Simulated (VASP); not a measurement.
# Zn in VASP: a series of runs

Runs on Zn. Level: PBEsol. Tasks: single point.

All numbers are computed with VASP 6.6.1; they aren't measurements. Logs are shortened: lines on timing, memory, paths and dates and some standing lists are left out, and cuts for length are marked.

## 1. The cell of the first run

The structure is trigonal, space group R-3m (No. 166). Conventional cell: a = 4.198 Å, b = 4.198 Å, c = 2.835 Å, α = 90.00°, β = 90.00°, γ = 120.00°. Zn (site symmetry -3m) has 14 Zn at 2.60 to 3.07 Å within 3.4 Å.

## 2. Single point, PBEsol

Contents of INCAR:

```
SYSTEM = Zn
ALGO = Fast
EDIFF = 1E-6
ENCUT = 520
GGA = PS
ISIF = 2
ISMEAR = 0
LASPH = .True.
LCHARG = .False.
LREAL = .False.
LWAVE = .False.
NBANDS = 12
NELM = 60
PREC = Accurate
SIGMA = 0.1
```

Contents of KPOINTS:

```
k-points
0
Gamma
  24 24 24
  0 0 0
```

Contents of POSCAR:

```
Zn
1.0
    2.0988822405      1.2117902266      0.9449274780
   -2.0988822405      1.2117902266      0.9449274780
    0.0000000000     -2.4235804531      0.9449274781
Zn
1
Direct
    0.5000000000      0.5000000000      0.5000000000
```

Potentials or basis: VASP PAW PBE potentials, release 64 (Zn).

Command:

```console
> cat potpaw_PBE.64/Zn/POTCAR > POTCAR
> mpirun -np 1 vasp_std > vasp.out
```

OUTCAR:

```text
SYSTEM = Zn
   EDIFF = 1E-6
   ENCUT = 520
   GGA = PS
   ISIF = 2
   ISMEAR = 0
   LASPH = .True.
   LREAL = .False.
   NELM = 60
   PREC = Accurate

 ion  position               nearest neighbor table
   1  0.500  0.500  0.500-

  LATTYP: Found a trigonal (rhomboedric) cell.
 ALAT       =     2.6012747166
 COS(alpha) =    -0.3020681080

  Lattice vectors:

 A1 = (   2.0988822405,   1.2117902266,   0.9449274780)
 A2 = (  -2.0988822405,   1.2117902266,   0.9449274780)
 A3 = (   0.0000000000,  -2.4235804531,   0.9449274781)

Analysis of symmetry for initial positions (statically):
=====================================================================
 Subroutine PRICEL returns:
 Original cell was already a primitive cell.

 Routine SETGRP: Setting up the symmetry group for a
 trigonal (rhombohedral) supercell.

 Subroutine GETGRP returns: Found 12 space group operations
 (whereof 12 operations were pure point group operations)
 out of a pool of 12 trial point group operations.

The static configuration has the point symmetry D_3d.

Analysis of symmetry for dynamics (positions and initial velocities):
=====================================================================
 Subroutine PRICEL returns:
 Original cell was already a primitive cell.

 Routine SETGRP: Setting up the symmetry group for a
 trigonal (rhombohedral) supercell.

 Subroutine GETGRP returns: Found 12 space group operations
 (whereof 12 operations were pure point group operations)
 out of a pool of 12 trial point group operations.

The dynamic configuration has the point symmetry D_3d.

 Subroutine INISYM returns: Found 12 space group operations
 (whereof 12 operations are pure point group operations),
 and found     1 'primitive' translations

----------------------------------------------------------------------------------------

                                     Primitive cell

  volume of cell :      14.4200

  direct lattice vectors                    reciprocal lattice vectors
     2.098882241  1.211790227  0.944927478     0.238222036  0.137537556  0.352760758
    -2.098882241  1.211790227  0.944927478    -0.238222036  0.137537556  0.352760758
     0.000000000 -2.423580453  0.944927478     0.000000000 -0.275075113  0.352760758

  length of vectors
     2.601274717  2.601274717  2.601274717     0.447332617  0.447332617  0.447332617

  position of ions in fractional coordinates (direct lattice)
     0.500000000  0.500000000  0.500000000

  ion indices of the primitive-cell ions
   primitive index   ion index
                 1           1

----------------------------------------------------------------------------------------

 KPOINTS: k-points

Automatic generation of k-mesh.
 Grid dimensions read from file:
 generate k-points for:   24   24   24

 Generating k-lattice:

  Cartesian coordinates                     Fractional coordinates (reciprocal lattice)
     0.009925918  0.005730732  0.014698365     0.041666667  0.000000000  0.000000000
    -0.009925918  0.005730732  0.014698365     0.000000000  0.041666667  0.000000000
     0.000000000 -0.011461463  0.014698365     0.000000000  0.000000000  0.041666667

  Length of vectors
     0.018638859  0.018638859  0.018638859

  Shift w.r.t. Gamma in fractional coordinates (k-lattice)
     0.000000000  0.000000000  0.000000000

 Subroutine IBZKPT returns following result:
 ===========================================

 Found   1313 irreducible k-points:

 Following reciprocal coordinates:
            Coordinates               Weight
  0.000000  0.000000  0.000000      1.000000
  0.041667 -0.000000  0.000000      6.000000
  0.083333 -0.000000 -0.000000      6.000000
  0.125000 -0.000000  0.000000      6.000000
  0.166667  0.000000  0.000000      6.000000
  0.208333 -0.000000  0.000000      6.000000
[... 16 lines left out ...]
  0.416667  0.041667  0.000000     12.000000
  0.458333  0.041667  0.000000     12.000000
 [... further k-points ...]
   k-points           NKPTS =   1313   k-points in BZ     NKDIM =   1313   number of bands    NBANDS=     12
   number of dos      NEDOS =    301   number of ions     NIONS =      1
   total plane-waves  NPLWV =   8000
   dimension x,y,z NGX =    20 NGY =   20 NGZ =   20
   dimension x,y,z NGXF=    40 NGYF=   40 NGZF=   40
   ions per type =               1
   NGX,Y,Z   is equivalent  to a cutoff of  12.78, 12.78, 12.78 a.u.
   NGXF,Y,Z  is equivalent  to a cutoff of  25.56, 25.56, 25.56 a.u.
 SYSTEM =  Zn
   PREC   = accura    normal or accurate (medium, high low for compatibility)
   ISTART =      0    job   : 0-new  1-cont  2-samecut
   ICHARG =      2    charge: 1-file 2-atom 10-const
   ISPIN  =      1    spin polarized calculation?
   LNONCOLLINEAR =      F non collinear calculations
   LSORBIT =      F    spin-orbit coupling
   LASPH  =      T    aspherical Exc in radial PAW
   ENCUT  =  520.0 eV  38.22 Ry    6.18 a.u.   4.84  4.84  4.84*2*pi/ulx,y,z
   NELM   =     60;   NELMIN=  2; NELMDL= -5     # of ELM steps
   EDIFF  = 0.1E-05   stopping-criterion for ELM
   LREAL  =      F    real-space projection
   EDIFFG = 0.1E-04   stopping-criterion for IOM
   NSW    =      0    number of steps for IOM
   IBRION =     -1    ionic relax: 0-MD 1-quasi-New 2-CG
   NFREE  =      0    steps in history (QN), initial steepest desc. (CG)
   ISIF   =      2    stress and relaxation
   ISYM   =      2    0-nonsym 1-usesym 2-fastsym
   POTIM  = 0.5000    time-step for ionic-motion
   TEBEG  =    0.0;   TEEND  =   0.0 temperature during run
   PSTRESS=    0.0 pullay stress
   NELECT =      12.0000    total number of electrons
   NUPDOWN=      -1.0000    fix difference up-down
   EMIN   =  10.00;   EMAX   =-10.00  energy-range for DOS
   EFERMI =   0.00;   METHOD = LEGACY
   ISMEAR =     0;   SIGMA  =   0.10  broadening in eV -4-tet -1-fermi 0-gaus
   EFERMI_NEDOS =   21; number of points for ismear=-14 and -15
   IALGO  =     68    algorithm
   IMIX   =      4    mixing-type and parameters
     AMIX     =   0.40;   BMIX     =  1.00
     AMIX_MAG =   1.60;   BMIX_MAG =  1.00
  volume/ion in A,a.u.               =      14.42        97.31
  Fermi-wavevector in a.u.,A,eV,Ry     =   1.539856  2.909906 32.261551  2.371157
  Thomas-Fermi vector in A             =   2.646025
   LORBIT       =      0    0 simple, 1 ext, 2 COOP (PROOUT), +10 PAW based schemes
   GGA     = PS    functional components
   LHFCALC =     F    Hartree Fock is set to
   AEXX    =    0.0000 exact exchange contribution
   IVDW    =     0    specifies the selected vdW correction
   LEPSILON=     F    determine dielectric tensor
   LRPA    =     F    only Hartree local field effects (RPA)
 non-spin polarized calculation
 RMM-DIIS sequential band-by-band and
 Gauss-broadening in eV      SIGMA  =   0.10
  energy-cutoff  :      520.00
  volume of cell :       14.42
 maximum number of plane-waves:       400
   NGX =  9   NGY =  9   NGZ =  9

 number of electron      12.0000008 magnetization

 Free energy of the ion-electron system (eV)
  ---------------------------------------------------
  ext. energy  EPLUGINS =         0.00000000
  ---------------------------------------------------
  free energy    TOTEN  =        -1.49081800 eV

  energy without entropy =       -1.48918528  energy(sigma->0) =       -1.49000164

 E-fermi :   3.4804     XC(G=0): -11.9914

 val. band max:        3.4799706821   @ k =   0.4167   0.4167   0.2917
 cond. band min:       3.4879054616   @ k =   0.4583   0.4583   0.1250
 fundamental gap:      0.0079347795
 Fermi energy:         3.4803600912

 k-point     1 :       0.0000    0.0000    0.0000
  band No.  band energies     occupation
      1      -7.5033      2.00000
      2      -4.6632      2.00000
      3      -4.6632      2.00000
      4      -4.3030      2.00000
      5      -3.9284      2.00000
      6      -3.9284      2.00000
      7      21.5944      0.00000
      8      22.3735      0.00000
      9      22.3735      0.00000
     10      24.9118      0.00000
     11      24.9118      0.00000
     12      26.4612      0.00000

 k-point     2 :       0.0417   -0.0000    0.0000
  band No.  band energies     occupation
      1      -7.4495      2.00000
      2      -4.6674      2.00000
      3      -4.6572      2.00000
      4      -4.2968      2.00000
      5      -3.9318      2.00000
      6      -3.9282      2.00000
      7      20.7931      0.00000
      8      21.7055      0.00000
      9      22.0478      0.00000
     10      25.3062      0.00000
     11      25.7581      0.00000
     12      25.9198      0.00000

 k-point     3 :       0.0833   -0.0000   -0.0000
  band No.  band energies     occupation
      1      -7.2893      2.00000
      2      -4.6798      2.00000
      3      -4.6403      2.00000
      4      -4.2773      2.00000
      5      -3.9410      2.00000
      6      -3.9276      2.00000
      7      18.8270      0.00000
      8      21.0960      0.00000
      9      21.3839      0.00000
     10      24.8910      0.00000
     11      25.0522      0.00000
     12      26.2711      0.00000
[... 286 lines left out ...]
 k-point    23 :       0.4167    0.0417    0.0000
  band No.  band energies     occupation
      1      -5.2970      2.00000
      2      -4.9194      2.00000
      3      -3.9452      2.00000
      4      -3.8874      2.00000
      5      -3.6940      2.00000
      6      -1.0256      2.00000
      7       3.4443      1.38974
      8      15.5139      0.00000
      9      16.7039      0.00000
     10      20.5676      0.00000
     11      22.3458      0.00000
     12      32.0032      0.00000

 k-point    24 :       0.4583    0.0417    0.0000
  band No.  band energies     occupation
      1      -5.2981      2.00000
      2      -4.9290      2.00000
      3      -3.9409      2.00000
      4      -3.8868      2.00000
      5      -3.6644      2.00000
      6      -0.0510      2.00000
      7       2.2383      2.00000
      8      15.4812      0.00000
      9      16.6632      0.00000
     10      20.3878      0.00000
     11      22.1921      0.00000
     12      32.9338      0.00000

 [... further k-points ...]

------------------------ aborting loop because EDIFF is reached ----------------------------------------

  FORCE on cell =-STRESS in cart. coord.  units (eV):
  Direction    XX          YY          ZZ          XY          YZ          ZX
  --------------------------------------------------------------------------------------
  -------------------------------------------------------------------------------------
  Total        0.0427683      0.0427683      0.0279142      0.0000000     -0.0000000      0.0000000
  in kB        4.7518996      4.7518996      3.1014888      0.0000000     -0.0000000      0.0000000
  external PRESSURE =       4.2017627 kB  Pullay stress =       0.0000000 kB

 VOLUME and BASIS-vectors are now :
 -----------------------------------------------------------------------------
  energy-cutoff  :      520.00
  volume of cell :       14.42
      direct lattice vectors                 reciprocal lattice vectors
     2.098882241  1.211790227  0.944927478     0.238222036  0.137537556  0.352760758
    -2.098882241  1.211790227  0.944927478    -0.238222036  0.137537556  0.352760758
     0.000000000 -2.423580453  0.944927478     0.000000000 -0.275075113  0.352760758

 POSITION                                       TOTAL-FORCE (eV/Angst)
 -----------------------------------------------------------------------------------
      0.00000      0.00000      1.41739         0.000000     -0.000000      0.000000
 -----------------------------------------------------------------------------------
    total drift:                               -0.000000      0.000000      0.000000

  FREE ENERGIE OF THE ION-ELECTRON SYSTEM (eV)
  ---------------------------------------------------
  free  energy   TOTEN  =        -1.4908180006 eV

  energy  without entropy=       -1.4891852771  energy(sigma->0) =       -1.49000164
```

Wall time 73 s (1 thread of AMD EPYC 9R45 (Zen 5), shared host); peak memory 0.28 GiB.

Results:

```
Free energy            : -1.4908 eV
Pressure               : 0.4 GPa
Band gap on the k mesh : zero (bands 6 and 7 overlap by 5.59 eV)
```

Stress tensor (GPa, compression positive):
```
0.48 0.00 0.00
0.00 0.48 0.00
0.00 0.00 0.31
```

Levels at points of the mesh, in eV from the Fermi level:
| k point | band 4 | band 5 | band 6 | band 7 | band 8 | band 9 |
| --- | --- | --- | --- | --- | --- | --- |
| (0.00, 0.00, 0.00) | -7.78 | -7.41 | -7.41 | 18.11 | 18.89 | 18.89 |
| (0.50, 0.00, 0.00) | -7.36 | -7.12 | -3.34 | -1.57 | 12.54 | 13.57 |
| (0.50, 0.50, 0.00) | -7.45 | -7.00 | -2.61 | -0.21 | 9.77 | 14.11 |
| (0.50, 0.50, 0.50) | -7.06 | -7.06 | 4.03 | 4.03 | 4.81 | 8.32 |

Caveat: the PAW data sets were made with another functional, which shifts forces and pressure a little.

## 3. Single point, PBEsol

This run uses another cell than the first one, of 14.08 Å³/atom.

Contents of INCAR:

```
PREC = Accurate
ENCUT = 500
EDIFF = 1E-6
ISMEAR = 0
SIGMA = 0.1
LREAL = F
LASPH = T
NELM = 120
ALGO = Normal
ISIF = 2
LWAVE = F
LCHARG = F
GGA = PS
NBANDS = 12
GGA_COMPAT = F
```

Contents of KPOINTS:

```
Automatic mesh
0
Gamma
  8 8 8
```

Contents of POSCAR:

```
Zn
1.0
   -1.5213501246      1.5213501246      1.5213501246
    1.5213501246     -1.5213501246      1.5213501246
    1.5213501246      1.5213501246     -1.5213501246
Zn
1
Direct
    0.0000000000      0.0000000000      0.0000000000
```

Potentials or basis: VASP PAW PBE potentials, release 64 (Zn).

Command:

```console
> cat potpaw_PBE.64/Zn/POTCAR > POTCAR
> mpirun -np 1 vasp_std > vasp.out
```

Run time: 4.5 s. Hardware: 1 thread of Intel Xeon 8481C, shared host; peak memory 0.12 GiB.

The run converged. Its results:

| Property | Result |
| --- | --- |
| Free energy | -1.4880 eV |
| Pressure | 0.4 GPa |
| Band gap on the k mesh | zero (bands 6 and 7 overlap by 5.15 eV) |

Levels at points of the mesh, in eV from the Fermi level:
```csv
k point,band 3,band 4,band 5,band 6,band 7,band 8,band 9,band 10
"(0.00, 0.00, 0.00)",-7.85,-7.85,-7.26,-7.26,20.69,20.69,20.69,21.72
"(0.50, 0.00, 0.00)",-7.29,-7.22,-6.87,-2.88,-0.66,12.20,13.47,16.22
"(0.50, 0.50, 0.50)",-6.96,-6.96,-6.96,4.50,4.50,4.50,8.74,9.08
```

Caveat: the k points lie up to 0.37 Å⁻¹ apart, too coarse for converged energies and pressures of a metal; the PAW data sets were made with another functional, which shifts forces and pressure a little.

The gap in the log of VASP goes by the Fermi energy; the results here count the filled bands.